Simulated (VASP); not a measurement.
Input of a VASP 6.6.1 run:

INCAR

```
PREC     = Accurate       # precision mode
ENCUT    = 520            # plane-wave cutoff, eV
EDIFF    = 1E-7           # SCF threshold, eV
ISMEAR   = 0              # smearing method
SIGMA    = 0.05           # smearing width, eV
LREAL    = False          # projectors in reciprocal space
LASPH    = True           # aspherical terms in the spheres
NELM     = 150            # most SCF steps
ALGO     = Normal         # electronic algorithm
ISIF     = 2              # what is computed and relaxed
LWAVE    = False          # write WAVECAR
LCHARG   = True           # write CHGCAR
ISPIN    = 2              # spin polarisation
MAGMOM   = 7.86 0         # initial moments
LORBIT   = 11             # projections on sites
LMAXMIX  = 6              # l up to which the mixer works
LDAU     = True           # DFT+U
LDAUTYPE = 2            
LDAUL    = 3 -1           # shell
LDAUU    = 1 0            # U, eV
LDAUJ    = 0 0          
LDAUPRINT= 1            
GGA      = PE             # functional
LELF     = True           # ELF
LVHAR    = True         
NBANDS   = 23             # bands
```

KPOINTS

```
Automatic mesh
0
Gamma
  6 6 6
```

File POSCAR:

```
CmTe
1.0
    4.1657711370      0.0000000027      0.0000000000
   -2.0828855708      3.6076636296      0.0000000000
    0.0000000000      0.0000000000      4.1620909910
Cm Te
1 1
Direct
    0.0000000000      0.0000000000      0.0000000000
    0.6666666667      0.3333333333      0.5000000000
```

Potentials or basis: VASP PAW PBE potentials, release 64 (Cm, Te).

Command:

```sh
$ cat potpaw_PBE.64/Cm/POTCAR potpaw_PBE.64/Te/POTCAR > POTCAR
$ mpirun -np 1 vasp_std > vasp.out
```

Estimate the net moment.

7.91 μB per cell.

Estimate the site moments.

Cm +7.15; Te -0.06 μB.

Estimate the pressure.

-0.2 GPa.

Eigenvalues of the final occupation matrices:
```tsv
site	spin	trace	eigenvalues
site 1 f	1	6.89	0.98 0.98 0.98 0.98 0.98 0.98 0.98
site 1 f	2	0.08	0.00 0.01 0.01 0.01 0.01 0.02 0.02
```

Caveat: the magnetic or orbital state may not be the lowest; spin-orbit coupling is left out, which moves the levels of the heavy elements; the U is typed as a test and isn't derived for this compound.

Cost: the PBE+U single point behind this (2 atoms in its input) took 70 s of wall time on one MPI rank of Intel Xeon Platinum 8559C (Emerald Rapids). The host was shared, so the time is rough.
